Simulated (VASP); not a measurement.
Input of a VASP 6.6.1 run:

INCAR

```
SYSTEM = RaBr2
PREC = Accurate ; ENCUT = 500
EDIFF = 1E-6 ; ISMEAR = 0
SIGMA = 0.05 ; LREAL = .FALSE.
LASPH = .TRUE. ; NELM = 120
ALGO = Normal ; ISIF = 2
LWAVE = .FALSE. ; LCHARG = .FALSE.
GGA = PE ; NBANDS = 60
GGA_COMPAT = .FALSE.
```

KPOINTS

```
Automatic mesh
0
G
  4 4 2
  0 0 0
```

POSCAR

```
RaBr2
1.0
    8.5072427313      0.0000000000      0.0000000000
    0.0000000000      5.1519155464      0.0000000000
    0.0000000000      0.0000000000     10.2543849050
Ra Br
4 8
Direct
    0.7459791866      0.2500000000      0.6137897480
    0.2459791866      0.2500000000      0.8862102520
    0.2540208134      0.7500000000      0.3862102520
    0.7540208134      0.7500000000      0.1137897480
    0.6424818958      0.2500000000      0.9275503649
    0.1424818958      0.2500000000      0.5724496351
    0.3575181042      0.7500000000      0.0724496351
    0.8575181042      0.7500000000      0.4275503649
    0.5250451264      0.2500000000      0.3320758162
    0.0250451264      0.2500000000      0.1679241838
    0.4749548736      0.7500000000      0.6679241838
    0.9749548736      0.7500000000      0.8320758162
```

Potentials or basis: VASP PAW PBE potentials, release 64 (Ra_sv, Br).

Launch:

```sh
$ cat potpaw_PBE.64/Ra_sv/POTCAR potpaw_PBE.64/Br/POTCAR > POTCAR
$ mpirun -np 1 vasp_std > vasp.out
```

(1) What does it give for the pressure?

(2) Estimate the band gap on the k mesh.

Answers

(1) 0.3 GPa.

(2) 4.12 eV.

Caveat: spin-orbit coupling is left out, which moves the levels of the heavy elements.

The PBE single point behind this (12 atoms in its input) needed 9.1 min (wall time) on one MPI rank of AMD EPYC 7R43 (Zen 3). The host was shared with other jobs.
